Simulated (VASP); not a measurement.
# Te (P3_121) in VASP: single point with PBEsol

Aim: the single point of Te with PBEsol.

Everything below comes from runs of VASP 6.6.1. Logs are shortened: lines on timing, memory, paths and dates and some standing lists are left out, and cuts for length are marked.

## Step 1: The cell of the first run

Symmetry: P3_121, No. 152, trigonal system. The conventional cell has a = 4.318 Å, b = 4.318 Å, c = 5.955 Å, α = 90.00°, β = 90.00°, γ = 120.00°. Within 3.8 Å of Te (site symmetry 2) lie 6 Te at 2.91 to 3.35 Å.

## Step 2: Single point, PBEsol

Input file INCAR:

```
ALGO = Normal
EDIFF = 1E-6
ENCUT = 500
GGA = PS
GGA_COMPAT = False
ISIF = 2
ISMEAR = 0
LASPH = True
LCHARG = False
LREAL = False
LWAVE = False
NBANDS = 16
NELM = 120
PREC = Accurate
SIGMA = 0.1
```

Input file KPOINTS:

```
k-points
0
Gamma
  12 12 8
```

Input file POSCAR:

```
Te
1.0
    4.3175250796      0.0000000000      0.0000000000
   -2.1587625398      3.7390864004      0.0000000000
    0.0000000000      0.0000000000      5.9554599623
Te
3
Direct
    0.2840011586      0.0000000000      0.3333333333
    0.0000000000      0.2840011586      0.6666666667
    0.7159988414      0.7159988414      0.0000000000
```

Potentials or basis: VASP PAW PBE potentials, release 64 (Te).

On the command line:

```bash
$ cat potpaw_PBE.64/Te/POTCAR > POTCAR
$ mpirun -np 1 vasp_std > vasp.out
```

OUTCAR:

```text
EDIFF = 1E-6
   ENCUT = 500
   GGA = PS
   ISIF = 2
   ISMEAR = 0
   LASPH = True
   LREAL = False
   NELM = 120
   PREC = Accurate

 ion  position               nearest neighbor table
   1  0.284  0.000  0.333-   3 2.91   2 2.91   3 3.35   3 3.35   2 3.35   2 3.35
   2  0.000  0.284  0.667-   3 2.91   1 2.91   3 3.35   3 3.35   1 3.35   1 3.35
   3  0.716  0.716  0.000-   2 2.91   1 2.91   1 3.35   2 3.35   2 3.35   1 3.35

  LATTYP: Found a hexagonal cell.
 ALAT       =     4.3175250796
 C/A-ratio  =     1.3793689330

  Lattice vectors:

 A1 = (   4.3175250796,   0.0000000000,   0.0000000000)
 A2 = (  -2.1587625398,   3.7390864004,   0.0000000000)
 A3 = (   0.0000000000,   0.0000000000,   5.9554599623)

Analysis of symmetry for initial positions (statically):
=====================================================================
 Subroutine PRICEL returns:
 Original cell was already a primitive cell.

 Routine SETGRP: Setting up the symmetry group for a
 hexagonal supercell.

 Subroutine GETGRP returns: Found  6 space group operations
 (whereof  2 operations were pure point group operations)
 out of a pool of 24 trial point group operations.

The static configuration has the point symmetry C_2 .
 The point group associated with its full space group is D_3 .

Analysis of symmetry for dynamics (positions and initial velocities):
=====================================================================
 Subroutine PRICEL returns:
 Original cell was already a primitive cell.

 Routine SETGRP: Setting up the symmetry group for a
 hexagonal supercell.

 Subroutine GETGRP returns: Found  6 space group operations
 (whereof  2 operations were pure point group operations)
 out of a pool of 24 trial point group operations.

The dynamic configuration has the point symmetry C_2 .
 The point group associated with its full space group is D_3 .

 Subroutine INISYM returns: Found  6 space group operations
 (whereof  2 operations are pure point group operations),
 and found     1 'primitive' translations

----------------------------------------------------------------------------------------

                                     Primitive cell

  volume of cell :      96.1426

  direct lattice vectors                    reciprocal lattice vectors
     4.317525080  0.000000000  0.000000000     0.231614173  0.133722505  0.000000000
    -2.158762540  3.739086400  0.000000000     0.000000000  0.267445010  0.000000000
     0.000000000  0.000000000  5.955459962     0.000000000  0.000000000  0.167913143

  length of vectors
     4.317525080  4.317525080  5.955459962     0.267445010  0.267445010  0.167913143

  position of ions in fractional coordinates (direct lattice)
     0.284001159  0.000000000  0.333333333
     0.000000000  0.284001159  0.666666667
     0.715998841  0.715998841  0.000000000

  ion indices of the primitive-cell ions
   primitive index   ion index
                 1           1
                 2           2
                 3           3

----------------------------------------------------------------------------------------

 KPOINTS: k-points

Automatic generation of k-mesh.
 Grid dimensions read from file:
 generate k-points for:   12   12    8

 Generating k-lattice:

  Cartesian coordinates                     Fractional coordinates (reciprocal lattice)
     0.019301181  0.011143542  0.000000000     0.083333333  0.000000000  0.000000000
     0.000000000  0.022287084  0.000000000     0.000000000  0.083333333  0.000000000
     0.000000000  0.000000000  0.020989143     0.000000000  0.000000000  0.125000000

  Length of vectors
     0.022287084  0.022287084  0.020989143

  Shift w.r.t. Gamma in fractional coordinates (k-lattice)
     0.000000000  0.000000000  0.000000000

 Subroutine IBZKPT returns following result:
 ===========================================

 Found    131 irreducible k-points:

 Following reciprocal coordinates:
            Coordinates               Weight
  0.000000  0.000000  0.000000      1.000000
  0.083333  0.000000  0.000000      6.000000
  0.166667  0.000000  0.000000      6.000000
  0.250000  0.000000  0.000000      6.000000
  0.333333  0.000000  0.000000      6.000000
  0.416667  0.000000  0.000000      6.000000
[... 16 lines left out ...]
  0.166667  0.000000  0.125000      6.000000
  0.000000  0.166667  0.125000      6.000000
 [... further k-points ...]
   k-points           NKPTS =    131   k-points in BZ     NKDIM =    131   number of bands    NBANDS=     16
   number of dos      NEDOS =    301   number of ions     NIONS =      3
   total plane-waves  NPLWV =  49152
   dimension x,y,z NGX =    32 NGY =   32 NGZ =   48
   dimension x,y,z NGXF=    64 NGYF=   64 NGZF=   96
   ions per type =               3
   NGX,Y,Z   is equivalent  to a cutoff of  12.32, 12.32, 13.40 a.u.
   NGXF,Y,Z  is equivalent  to a cutoff of  24.64, 24.64, 26.80 a.u.
 SYSTEM =  unknown system
   PREC   = accura    normal or accurate (medium, high low for compatibility)
   ISTART =      0    job   : 0-new  1-cont  2-samecut
   ICHARG =      2    charge: 1-file 2-atom 10-const
   ISPIN  =      1    spin polarized calculation?
   LNONCOLLINEAR =      F non collinear calculations
   LSORBIT =      F    spin-orbit coupling
   LASPH  =      T    aspherical Exc in radial PAW
   ENCUT  =  500.0 eV  36.75 Ry    6.06 a.u.   7.87  7.87 10.86*2*pi/ulx,y,z
   NELM   =    120;   NELMIN=  2; NELMDL= -5     # of ELM steps
   EDIFF  = 0.1E-05   stopping-criterion for ELM
   LREAL  =      F    real-space projection
   EDIFFG = 0.1E-04   stopping-criterion for IOM
   NSW    =      0    number of steps for IOM
   IBRION =     -1    ionic relax: 0-MD 1-quasi-New 2-CG
   NFREE  =      0    steps in history (QN), initial steepest desc. (CG)
   ISIF   =      2    stress and relaxation
   ISYM   =      2    0-nonsym 1-usesym 2-fastsym
   POTIM  = 0.5000    time-step for ionic-motion
   TEBEG  =    0.0;   TEEND  =   0.0 temperature during run
   PSTRESS=    0.0 pullay stress
   NELECT =      18.0000    total number of electrons
   NUPDOWN=      -1.0000    fix difference up-down
   EMIN   =  10.00;   EMAX   =-10.00  energy-range for DOS
   EFERMI =   0.00;   METHOD = LEGACY
   ISMEAR =     0;   SIGMA  =   0.10  broadening in eV -4-tet -1-fermi 0-gaus
   EFERMI_NEDOS =   21; number of points for ismear=-14 and -15
   IALGO  =     38    algorithm
   IMIX   =      4    mixing-type and parameters
     AMIX     =   0.40;   BMIX     =  1.00
     AMIX_MAG =   1.60;   BMIX_MAG =  1.00
  volume/ion in A,a.u.               =      32.05       216.27
  Fermi-wavevector in a.u.,A,eV,Ry     =   0.936542  1.769807 11.933810  0.877110
  Thomas-Fermi vector in A             =   2.063562
   LORBIT       =      0    0 simple, 1 ext, 2 COOP (PROOUT), +10 PAW based schemes
   GGA     = PS    functional components
   LHFCALC =     F    Hartree Fock is set to
   AEXX    =    0.0000 exact exchange contribution
   IVDW    =     0    specifies the selected vdW correction
   LEPSILON=     F    determine dielectric tensor
   LRPA    =     F    only Hartree local field effects (RPA)
 non-spin polarized calculation
 Gauss-broadening in eV      SIGMA  =   0.10
  energy-cutoff  :      500.00
  volume of cell :       96.14
 maximum number of plane-waves:      2466
   NGX = 15   NGY = 15   NGZ = 21

 number of electron      17.9999998 magnetization

 Free energy of the ion-electron system (eV)
  ---------------------------------------------------
  ext. energy  EPLUGINS =         0.00000000
  ---------------------------------------------------
  free energy    TOTEN  =       -10.58145023 eV

  energy without entropy =      -10.58117708  energy(sigma->0) =      -10.58131366

 E-fermi :   6.6045     XC(G=0):  -9.5010

 val. band max:        6.5760155001   @ k =   0.3333   0.3333   0.5000
 cond. band min:       6.8163805922   @ k =   0.0000   0.0000   0.5000
 fundamental gap:      0.2403650921
 Fermi energy:         6.6045270040

 k-point     1 :       0.0000    0.0000    0.0000
  band No.  band energies     occupation
      1      -7.3601      2.00000
      2      -3.9660      2.00000
      3      -3.9660      2.00000
      4       3.6102      2.00000
      5       3.9606      2.00000
      6       3.9606      2.00000
[... 8 lines left out ...]
     15      12.6569      0.00000
     16      12.6569      0.00000

 k-point     2 :       0.0833    0.0000    0.0000
  band No.  band energies     occupation
      1      -7.3042      2.00000
      2      -3.9703      2.00000
      3      -3.9474      2.00000
      4       3.0724      2.00000
      5       3.5620      2.00000
      6       3.7411      2.00000
[... 8 lines left out ...]
     15      12.5647      0.00000
     16      12.7520      0.00000

 k-point     3 :       0.1667    0.0000    0.0000
  band No.  band energies     occupation
      1      -7.1391      2.00000
      2      -4.0045      2.00000
      3      -3.8927      2.00000
      4       2.2606      2.00000
      5       3.0059      2.00000
      6       3.3811      2.00000
[... 8 lines left out ...]
     15      12.5966      0.00000
     16      13.1475      0.00000

 k-point     4 :       0.2500    0.0000    0.0000
  band No.  band energies     occupation
      1      -6.8747      2.00000
      2      -4.1202      2.00000
      3      -3.8102      2.00000
      4       1.6680      2.00000
      5       2.4891      2.00000
      6       3.0327      2.00000
[... 8 lines left out ...]
     15      12.9548      0.00000
     16      13.8020      0.00000

 k-point     5 :       0.3333    0.0000    0.0000
  band No.  band energies     occupation
      1      -6.5335      2.00000
      2      -4.3564      2.00000
      3      -3.7186      2.00000
      4       1.3991      2.00000
      5       2.0853      2.00000
      6       2.7581      2.00000
[... 8 lines left out ...]
     15      13.6669      0.00000
     16      14.5072      0.00000

 k-point     6 :       0.4167    0.0000    0.0000
  band No.  band energies     occupation
      1      -6.1750      2.00000
      2      -4.6701      2.00000
      3      -3.6455      2.00000
      4       1.4059      2.00000
      5       1.8760      2.00000
      6       2.5871      2.00000
[... 8 lines left out ...]
     15      14.6710      0.00000
     16      15.1970      0.00000

 k-point     7 :       0.5000    0.0000    0.0000
  band No.  band energies     occupation
      1      -5.9838      2.00000
      2      -4.8521      2.00000
      3      -3.6174      2.00000
      4       1.4452      2.00000
      5       1.8979      2.00000
      6       2.5414      2.00000
[... 8 lines left out ...]
     15      15.2993      0.00000
     16      15.7487      0.00000

 k-point     8 :       0.0833    0.0833    0.0000
  band No.  band energies     occupation
      1      -7.1937      2.00000
      2      -3.9820      2.00000
      3      -3.9184      2.00000
      4       2.5384      2.00000
      5       2.8866      2.00000
      6       3.8135      2.00000
[... 8 lines left out ...]
     15      12.7292      0.00000
     16      13.0231      0.00000

 k-point     9 :       0.1667    0.0833    0.0000
  band No.  band energies     occupation
      1      -6.9785      2.00000
      2      -4.0411      2.00000
      3      -3.8676      2.00000
      4       1.9199      2.00000
      5       2.3784      2.00000
      6       3.5370      2.00000
[... 8 lines left out ...]
     15      13.1297      0.00000
     16      13.3547      0.00000
[... 172 lines left out ...]
 k-point    19 :       0.3333    0.3333    0.0000
  band No.  band energies     occupation
      1      -5.7187      2.00000
      2      -4.3932      2.00000
      3      -4.3932      2.00000
      4       1.9473      2.00000
      5       1.9473      2.00000
      6       3.1215      2.00000
[... 8 lines left out ...]
     15      12.2025      0.00000
     16      15.2714      0.00000

 k-point    20 :       0.0000    0.0000    0.1250
  band No.  band energies     occupation
      1      -7.3029      2.00000
      2      -4.6995      2.00000
      3      -3.2052      2.00000
      4       3.5808      2.00000
      5       3.6350      2.00000
      6       4.0981      2.00000
[... 8 lines left out ...]
     15      12.3378      0.00000
     16      12.6273      0.00000

 k-point    21 :       0.0833    0.0000    0.1250
  band No.  band energies     occupation
      1      -7.2475      2.00000
      2      -4.6727      2.00000
      3      -3.2280      2.00000
      4       2.9884      2.00000
      5       3.6354      2.00000
      6       3.8985      2.00000
[... 8 lines left out ...]
     15      12.1956      0.00000
     16      12.7004      0.00000

 k-point    22 :       0.0000    0.0833    0.1250
  band No.  band energies     occupation
      1      -7.2471      2.00000
      2      -4.6782      2.00000
      3      -3.2178      2.00000
      4       3.1480      2.00000
      5       3.2851      2.00000
      6       3.7919      2.00000
[... 8 lines left out ...]
     15      12.2960      0.00000
     16      12.7184      0.00000

 k-point    23 :       0.1667    0.0000    0.1250
  band No.  band energies     occupation
      1      -7.0849      2.00000
      2      -4.5908      2.00000
      3      -3.3269      2.00000
      4       2.3325      2.00000
      5       3.2843      2.00000
      6       3.4648      2.00000
[... 8 lines left out ...]
     15      12.3021      0.00000
     16      12.6787      0.00000

 k-point    24 :       0.0000    0.1667    0.1250
  band No.  band energies     occupation
      1      -7.0821      2.00000
      2      -4.6356      2.00000
      3      -3.2481      2.00000
      4       2.3174      2.00000
      5       2.7076      2.00000
      6       3.4031      2.00000
[... 8 lines left out ...]
     15      12.7169      0.00000
     16      13.2353      0.00000

 [... further k-points ...]

------------------------ aborting loop because EDIFF is reached ----------------------------------------

  FORCE on cell =-STRESS in cart. coord.  units (eV):
  Direction    XX          YY          ZZ          XY          YZ          ZX
  --------------------------------------------------------------------------------------
  -------------------------------------------------------------------------------------
  Total        0.0230408      0.0230408      0.0602627     -0.0000000     -0.0000000      0.0000000
  in kB        0.3839656      0.3839656      1.0042542     -0.0000000     -0.0000000      0.0000000
  external PRESSURE =       0.5907285 kB  Pullay stress =       0.0000000 kB

 VOLUME and BASIS-vectors are now :
 -----------------------------------------------------------------------------
  energy-cutoff  :      500.00
  volume of cell :       96.14
      direct lattice vectors                 reciprocal lattice vectors
     4.317525080  0.000000000  0.000000000     0.231614173  0.133722505  0.000000000
    -2.158762540  3.739086400  0.000000000     0.000000000  0.267445010  0.000000000
     0.000000000  0.000000000  5.955459962     0.000000000  0.000000000  0.167913143

 POSITION                                       TOTAL-FORCE (eV/Angst)
 -----------------------------------------------------------------------------------
      1.22618      0.00000      1.98515         0.017481     -0.000000      0.000000
     -0.61309      1.06190      3.97031        -0.008741      0.015139      0.000000
      1.54567      2.67718      0.00000        -0.008741     -0.015139      0.000000
 -----------------------------------------------------------------------------------
    total drift:                                0.000000     -0.000000      0.000000

  FREE ENERGIE OF THE ION-ELECTRON SYSTEM (eV)
  ---------------------------------------------------
  free  energy   TOTEN  =       -10.5814502269 eV

  energy  without entropy=      -10.5811770836  energy(sigma->0) =      -10.58131366
```

Wall time 2.1 min (1 thread of Intel Xeon (Emerald Rapids), shared host); peak memory 0.31 GiB.

Results:

- Free energy: -10.5815 eV
- Pressure: 0.1 GPa
- Largest force: 0.017 eV/Å
- Band gap on the k mesh: zero (filled and empty bands touch)

Forces on the atoms (eV/Å):
```
Te   0.017  0.000  0.000
Te  -0.009  0.015  0.000
Te  -0.009 -0.015  0.000
```

Caveat: the PAW data sets were made with another functional, which shifts forces and pressure a little; spin-orbit coupling is left out, which moves the levels of the heavy elements.

The gap in the log of VASP goes by the Fermi energy; the results here count the filled bands.